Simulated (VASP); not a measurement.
# CrO2 (P4_2/mnm) in VASP: a series of runs

Runs on CrO2. Level: PBEsol. Tasks: single point.

Program: VASP 6.6.1. These are calculated values, not measurements. Logs are shortened: lines on timing, memory, paths and dates and some standing lists are left out, and cuts for length are marked.

### Step 1. The cell of the first run

It takes space group P4_2/mnm (No. 136, tetragonal). Conventional cell: a = 4.421 Å, b = 4.421 Å, c = 2.917 Å, α = 90.00°, β = 90.00°, γ = 90.00°. Within 2.5 Å of Cr (site symmetry mmm) lie 6 O at 1.88 to 1.92 Å. O (site symmetry m2m) has 3 Cr at 1.88 to 1.92 Å and 1 O at 2.49 Å within 2.5 Å.

### Step 2. Single point, PBEsol

File INCAR:

```
ALGO = Normal ; EDIFF = 1E-7
ENCUT = 520 ; GGA = PS
ISIF = 2 ; ISMEAR = -1
LASPH = T ; LCHARG = F
LREAL = F ; LWAVE = F
NBANDS = 33 ; NELM = 80
PREC = Accurate ; SIGMA = 0.05
```

File KPOINTS:

```
k-points
0
Gamma
  6 6 9
```

File POSCAR:

```
CrO2
1.0
    4.4210000000      0.0000000000      0.0000000000
    0.0000000000      4.4210000000      0.0000000000
    0.0000000000      0.0000000000      2.9170000000
Cr O
2 4
Direct
    0.5000000000      0.5000000000      0.5000000000
    0.0000000000      0.0000000000      0.0000000000
    0.8010000000      0.1990000000      0.5000000000
    0.6990000000      0.6990000000      0.0000000000
    0.1990000000      0.8010000000      0.5000000000
    0.3010000000      0.3010000000      0.0000000000
```

Potentials or basis: VASP PAW PBE potentials, release 64 (Cr_pv, O).

Launch:

```bash
cat potpaw_PBE.64/Cr_pv/POTCAR potpaw_PBE.64/O/POTCAR > POTCAR
mpirun -np 1 vasp_std > vasp.out
```

OUTCAR:

```text
EDIFF = 1E-7
   ENCUT = 520
   GGA = PS
   ISIF = 2
   ISMEAR = -1
   LASPH = T
   LREAL = F
   NELM = 80
   PREC = Accurate

 ion  position               nearest neighbor table
   1  0.500  0.500  0.500-   3 1.88   5 1.88   4 1.92   6 1.92   4 1.92   6 1.92
   2  0.000  0.000  0.000-   4 1.88   6 1.88   5 1.92   3 1.92   3 1.92   5 1.92
   3  0.801  0.199  0.500-   1 1.88   2 1.92   2 1.92
   4  0.699  0.699  0.000-   2 1.88   1 1.92   1 1.92
   5  0.199  0.801  0.500-   1 1.88   2 1.92   2 1.92
   6  0.301  0.301  0.000-   2 1.88   1 1.92   1 1.92

  LATTYP: Found a simple tetragonal cell.
 ALAT       =     4.4210000000
 C/A-ratio  =     0.6598054739

  Lattice vectors:

 A1 = (   4.4210000000,   0.0000000000,   0.0000000000)
 A2 = (   0.0000000000,   4.4210000000,   0.0000000000)
 A3 = (   0.0000000000,   0.0000000000,   2.9170000000)

Analysis of symmetry for initial positions (statically):
=====================================================================
 Subroutine PRICEL returns:
 Original cell was already a primitive cell.

 Routine SETGRP: Setting up the symmetry group for a
 simple tetragonal supercell.

 Subroutine GETGRP returns: Found 16 space group operations
 (whereof  8 operations were pure point group operations)
 out of a pool of 16 trial point group operations.

The static configuration has the point symmetry D_2h.
 The point group associated with its full space group is D_4h.

Analysis of symmetry for dynamics (positions and initial velocities):
=====================================================================
 Subroutine PRICEL returns:
 Original cell was already a primitive cell.

 Routine SETGRP: Setting up the symmetry group for a
 simple tetragonal supercell.

 Subroutine GETGRP returns: Found 16 space group operations
 (whereof  8 operations were pure point group operations)
 out of a pool of 16 trial point group operations.

The dynamic configuration has the point symmetry D_2h.
 The point group associated with its full space group is D_4h.

 Subroutine INISYM returns: Found 16 space group operations
 (whereof  8 operations are pure point group operations),
 and found     1 'primitive' translations

----------------------------------------------------------------------------------------

                                     Primitive cell

  volume of cell :      57.0135

  direct lattice vectors                    reciprocal lattice vectors
     4.421000000  0.000000000  0.000000000     0.226193169  0.000000000  0.000000000
     0.000000000  4.421000000  0.000000000     0.000000000  0.226193169  0.000000000
     0.000000000  0.000000000  2.917000000     0.000000000  0.000000000  0.342817964

  length of vectors
     4.421000000  4.421000000  2.917000000     0.226193169  0.226193169  0.342817964

  position of ions in fractional coordinates (direct lattice)
     0.500000000  0.500000000  0.500000000
     0.000000000  0.000000000  0.000000000
     0.801000000  0.199000000  0.500000000
     0.699000000  0.699000000  0.000000000
     0.199000000  0.801000000  0.500000000
     0.301000000  0.301000000  0.000000000

  ion indices of the primitive-cell ions
   primitive index   ion index
                 1           1
                 2           2
                 3           3
                 4           4
                 5           5
                 6           6

----------------------------------------------------------------------------------------

 KPOINTS: k-points

Automatic generation of k-mesh.
 Grid dimensions read from file:
 generate k-points for:    6    6    9

 Generating k-lattice:

  Cartesian coordinates                     Fractional coordinates (reciprocal lattice)
     0.037698861  0.000000000  0.000000000     0.166666667  0.000000000  0.000000000
     0.000000000  0.037698861  0.000000000     0.000000000  0.166666667  0.000000000
     0.000000000  0.000000000  0.038090885     0.000000000  0.000000000  0.111111111

  Length of vectors
     0.037698861  0.037698861  0.038090885

  Shift w.r.t. Gamma in fractional coordinates (k-lattice)
     0.000000000  0.000000000  0.000000000

 Subroutine IBZKPT returns following result:
 ===========================================

 Found     50 irreducible k-points:

 Following reciprocal coordinates:
            Coordinates               Weight
  0.000000  0.000000  0.000000      1.000000
  0.166667  0.000000  0.000000      4.000000
  0.333333  0.000000  0.000000      4.000000
  0.500000  0.000000  0.000000      2.000000
  0.166667  0.166667  0.000000      4.000000
  0.333333  0.166667  0.000000      8.000000
[... 16 lines left out ...]
  0.333333  0.000000  0.222222      8.000000
  0.500000  0.000000  0.222222      4.000000
 [... further k-points ...]
   k-points           NKPTS =     50   k-points in BZ     NKDIM =     50   number of bands    NBANDS=     33
   number of dos      NEDOS =    301   number of ions     NIONS =      6
   total plane-waves  NPLWV =  31104
   dimension x,y,z NGX =    36 NGY =   36 NGZ =   24
   dimension x,y,z NGXF=    72 NGYF=   72 NGZF=   48
   ions per type =               2   4
   NGX,Y,Z   is equivalent  to a cutoff of  13.54, 13.54, 13.68 a.u.
   NGXF,Y,Z  is equivalent  to a cutoff of  27.07, 27.07, 27.36 a.u.
 SYSTEM =  unknown system
   PREC   = accura    normal or accurate (medium, high low for compatibility)
   ISTART =      0    job   : 0-new  1-cont  2-samecut
   ICHARG =      2    charge: 1-file 2-atom 10-const
   ISPIN  =      1    spin polarized calculation?
   LNONCOLLINEAR =      F non collinear calculations
   LSORBIT =      F    spin-orbit coupling
   LASPH  =      T    aspherical Exc in radial PAW
   ENCUT  =  520.0 eV  38.22 Ry    6.18 a.u.   8.22  8.22  5.42*2*pi/ulx,y,z
   NELM   =     80;   NELMIN=  2; NELMDL= -5     # of ELM steps
   EDIFF  = 0.1E-06   stopping-criterion for ELM
   LREAL  =      F    real-space projection
   EDIFFG = 0.1E-05   stopping-criterion for IOM
   NSW    =      0    number of steps for IOM
   IBRION =     -1    ionic relax: 0-MD 1-quasi-New 2-CG
   NFREE  =      0    steps in history (QN), initial steepest desc. (CG)
   ISIF   =      2    stress and relaxation
   ISYM   =      2    0-nonsym 1-usesym 2-fastsym
   POTIM  = 0.5000    time-step for ionic-motion
   TEBEG  =    0.0;   TEEND  =   0.0 temperature during run
   PSTRESS=    0.0 pullay stress
   NELECT =      48.0000    total number of electrons
   NUPDOWN=      -1.0000    fix difference up-down
   EMIN   =  10.00;   EMAX   =-10.00  energy-range for DOS
   EFERMI =   0.00;   METHOD = LEGACY
   ISMEAR =    -1;   SIGMA  =   0.05  broadening in eV -4-tet -1-fermi 0-gaus
   EFERMI_NEDOS =   21; number of points for ismear=-14 and -15
   IALGO  =     38    algorithm
   IMIX   =      4    mixing-type and parameters
     AMIX     =   0.40;   BMIX     =  1.00
     AMIX_MAG =   1.60;   BMIX_MAG =  1.00
  volume/ion in A,a.u.               =       9.50        64.12
  Fermi-wavevector in a.u.,A,eV,Ry     =   1.545834  2.921202 32.512505  2.389602
  Thomas-Fermi vector in A             =   2.651156
   LORBIT       =      0    0 simple, 1 ext, 2 COOP (PROOUT), +10 PAW based schemes
   GGA     = PS    functional components
   LHFCALC =     F    Hartree Fock is set to
   AEXX    =    0.0000 exact exchange contribution
   IVDW    =     0    specifies the selected vdW correction
   LEPSILON=     F    determine dielectric tensor
   LRPA    =     F    only Hartree local field effects (RPA)
 non-spin polarized calculation
  energy-cutoff  :      520.00
  volume of cell :       57.01
 maximum number of plane-waves:      1567
 NGX is ok and might be reduce to    36
   NGX = 17   NGY = 17   NGZ = 11

 number of electron      48.0000028 magnetization

 Free energy of the ion-electron system (eV)
  ---------------------------------------------------
  ext. energy  EPLUGINS =         0.00000000
  ---------------------------------------------------
  free energy    TOTEN  =       -51.94217559 eV

  energy without entropy =      -51.87230893  energy(sigma->0) =      -51.90724226

 E-fermi :   5.8148     XC(G=0): -12.2391

 val. band max:        5.8047237244   @ k =   0.3333   0.1667   0.1111
 cond. band min:       5.8161967780   @ k =   0.0000   0.0000   0.2222
 fundamental gap:      0.0114730535
 Fermi energy:         5.8147840257

 k-point     1 :       0.0000    0.0000    0.0000
  band No.  band energies     occupation
      1     -38.2077      2.00000
      2     -38.1921      2.00000
      3     -38.1815      2.00000
      4     -38.1815      2.00000
      5     -38.1187      2.00000
      6     -38.1187      2.00000
[... 25 lines left out ...]
     32      10.7515      0.00000
     33      11.6437      0.00000

 k-point     2 :       0.1667    0.0000    0.0000
  band No.  band energies     occupation
      1     -38.2066      2.00000
      2     -38.1932      2.00000
      3     -38.1786      2.00000
      4     -38.1784      2.00000
      5     -38.1221      2.00000
      6     -38.1219      2.00000
[... 25 lines left out ...]
     32      10.5878      0.00000
     33      11.6444      0.00000

 k-point     3 :       0.3333    0.0000    0.0000
  band No.  band energies     occupation
      1     -38.2038      2.00000
      2     -38.1960      2.00000
      3     -38.1711      2.00000
      4     -38.1706      2.00000
      5     -38.1303      2.00000
      6     -38.1297      2.00000
[... 25 lines left out ...]
     32      10.1007      0.00000
     33      11.6450      0.00000

 k-point     4 :       0.5000    0.0000    0.0000
  band No.  band energies     occupation
      1     -38.1998      2.00000
      2     -38.1998      2.00000
      3     -38.1656      2.00000
      4     -38.1656      2.00000
      5     -38.1355      2.00000
      6     -38.1355      2.00000
[... 673 lines left out ...]
     32      10.1518      0.00000
     33      11.6452      0.00000

 k-point    23 :       0.3333    0.0000    0.2222
  band No.  band energies     occupation
      1     -38.2752      2.00000
      2     -38.2694      2.00000
      3     -38.1618      2.00000
      4     -38.1616      2.00000
      5     -38.1197      2.00000
      6     -38.1196      2.00000
[... 25 lines left out ...]
     32      10.1165      0.00000
     33      11.6454      0.00000

 k-point    24 :       0.5000    0.0000    0.2222
  band No.  band energies     occupation
      1     -38.2727      2.00000
      2     -38.2727      2.00000
      3     -38.1586      2.00000
      4     -38.1586      2.00000
      5     -38.1225      2.00000
      6     -38.1225      2.00000
[... 25 lines left out ...]
     32       9.7474      0.00000
     33      11.6456      0.00000

 [... further k-points ...]
[... 5 lines left out ...]
  --------------------------------------------------------------------------------------
  -------------------------------------------------------------------------------------
  Total       -1.9749784     -1.9749784    -10.1416580     -0.0000000      0.0000000      0.0000000
  in kB      -55.5003196    -55.5003196   -284.9981778     -0.0000000      0.0000000      0.0000000
  external PRESSURE =    -131.9996056 kB  Pullay stress =       0.0000000 kB

 VOLUME and BASIS-vectors are now :
 -----------------------------------------------------------------------------
  energy-cutoff  :      520.00
  volume of cell :       57.01
      direct lattice vectors                 reciprocal lattice vectors
     4.421000000  0.000000000  0.000000000     0.226193169  0.000000000  0.000000000
     0.000000000  4.421000000  0.000000000     0.000000000  0.226193169  0.000000000
     0.000000000  0.000000000  2.917000000     0.000000000  0.000000000  0.342817964

 POSITION                                       TOTAL-FORCE (eV/Angst)
 -----------------------------------------------------------------------------------
      2.21050      2.21050      1.45850         0.000000     -0.000000      0.000000
      0.00000      0.00000      0.00000         0.000000     -0.000000      0.000000
      3.54122      0.87978      1.45850        -0.153155      0.153155     -0.000000
      3.09028      3.09028      0.00000         0.153155      0.153155     -0.000000
      0.87978      3.54122      1.45850         0.153155     -0.153155      0.000000
      1.33072      1.33072      0.00000        -0.153155     -0.153155      0.000000
 -----------------------------------------------------------------------------------
    total drift:                                0.000000      0.000000      0.000000

  FREE ENERGIE OF THE ION-ELECTRON SYSTEM (eV)
  ---------------------------------------------------
  free  energy   TOTEN  =       -51.9421755926 eV

  energy  without entropy=      -51.8723089337  energy(sigma->0) =      -51.90724226
```

It took 1.7 min on 1 thread of Intel Xeon Platinum 8375C at 2.90GHz (Ice Lake), shared host; peak memory 0.22 GiB.

What came out:

| Item | Value |
| --- | --- |
| Free energy | -51.9422 eV |
| Pressure | -13.2 GPa |
| Largest force | 0.217 eV/Å |
| Band gap on the k mesh | zero (band 24 reaches 6.05 eV, above the bottom of band 25 at 5.38 eV) |

Forces in eV/Å, atoms in the order of the input:
```
Cr   0.000  0.000  0.000
Cr   0.000  0.000  0.000
O   -0.153  0.153  0.000
O    0.153  0.153  0.000
O    0.153 -0.153  0.000
O   -0.153 -0.153  0.000
```

Stress tensor (GPa, compression positive):
```
 -5.55   0.00   0.00
  0.00  -5.55   0.00
  0.00   0.00 -28.50
```

Levels at points of the mesh, in eV from the Fermi level:
```
           k point  band 20  band 21  band 22  band 23  band 24  band 25  band 26  band 27  band 28  band 29
(0.00, 0.00, 0.00)    -1.68    -1.68    -1.18    -0.78    -0.55    -0.41    -0.40    -0.40     1.62     1.79
(0.50, 0.00, 0.00)    -3.43    -2.02    -2.02    -0.12    -0.12     0.31     0.31     0.87     0.87     3.33
(0.50, 0.50, 0.00)    -2.93    -2.58    -2.58    -0.75    -0.75    -0.38    -0.38     1.28     1.28     3.08
```

Caveat: the PAW data sets were made with another functional, which shifts forces and pressure a little; the run has no spin polarisation; semilocal functionals often make such compounds metallic where correlation or magnetic order opens a gap, which also shifts bond lengths.

### Step 3. Single point, PBEsol, collinear spin, ferromagnetic start

File INCAR:

```
SYSTEM = CrO2
  PREC = Accurate
  ENCUT = 520
  EDIFF = 1E-6
  ISMEAR = -1
  SIGMA = 0.05
  LREAL = .False.
  LASPH = .True.
  NELM = 150
  ALGO = Normal
  ISIF = 2
  LWAVE = .False.
  LCHARG = .False.
  ISPIN = 2
  MAGMOM = 1.62 1.3 0 0 0 0
  LORBIT = 11
  LMAXMIX = 4
  GGA = PS
  NBANDS = 37
```

File KPOINTS:

```
regular mesh
0
Gamma
  6 6 9
  0 0 0
```

POSCAR is that of step 2.

Potentials or basis: VASP PAW PBE potentials, release 64 (Cr_pv, O).

Launch:

```bash
cat potpaw_PBE.64/Cr_pv/POTCAR potpaw_PBE.64/O/POTCAR > POTCAR
mpirun -np 1 vasp_std > vasp.out
```

Wall time 9.3 min (1 thread of AMD EPYC 7R13, shared host); peak memory 0.29 GiB.

Results (log left out):

| Property | Result |
| --- | --- |
| Free energy | -53.0175 eV |
| Pressure | -5.9 GPa |
| Largest force | 0.329 eV/Å |
| Band gap on the k mesh | zero (filled and empty bands overlap) |
| Net moment | 4.00 μB per cell |
| Site moments | Cr +2.08; O -0.07 μB |
| Valence electrons inside the program's atomic spheres | Cr 10.87; O 5.01 |

Forces in eV/Å, atoms in the order of the input:
```
Cr   0.000  0.000  0.000
Cr   0.000  0.000  0.000
O    0.232 -0.232  0.000
O   -0.232 -0.232  0.000
O   -0.232  0.232  0.000
O    0.232  0.232  0.000
```

Stress tensor (GPa, compression positive):
```
-5.12  0.00  0.00
 0.00 -5.12  0.00
 0.00  0.00 -7.39
```

Levels at points of the mesh, in eV from the Fermi level:
Spin up:
| k point | band 22 | band 23 | band 24 | band 25 | band 26 | band 27 | band 28 | band 29 | band 30 | band 31 |
| --- | --- | --- | --- | --- | --- | --- | --- | --- | --- | --- |
| (0.00, 0.00, 0.00) | -1.27 | -1.27 | -1.18 | -1.15 | -1.15 | -0.66 | 1.09 | 1.19 | 3.64 | 3.64 |
| (0.50, 0.00, 0.00) | -1.64 | -0.81 | -0.81 | -0.28 | -0.28 | 0.31 | 0.31 | 3.30 | 3.30 | 3.30 |
| (0.50, 0.50, 0.00) | -2.22 | -1.52 | -1.52 | -1.13 | -1.13 | 0.89 | 0.89 | 2.72 | 2.72 | 3.62 |
Spin down:
```tsv
k point	band 19	band 20	band 21	band 22	band 23	band 24	band 25	band 26
(0.00, 0.00, 0.00)	-1.73	-1.40	-1.40	-0.92	0.80	0.81	1.08	1.09
(0.50, 0.00, 0.00)	-2.95	-2.95	-1.74	-1.74	1.45	1.45	1.73	1.73
(0.50, 0.50, 0.00)	-2.58	-2.58	-2.28	-2.28	0.82	0.82	1.11	1.11
```

Caveat: the PAW data sets were made with another functional, which shifts forces and pressure a little; semilocal functionals often make such compounds metallic where correlation or magnetic order opens a gap, which also shifts bond lengths; only a ferromagnetic start was run, and an antiferromagnetic order may lie lower in energy. With open d or f shells a metallic result of PBEsol can be an artefact of self-interaction; +U or a hybrid may open a gap.
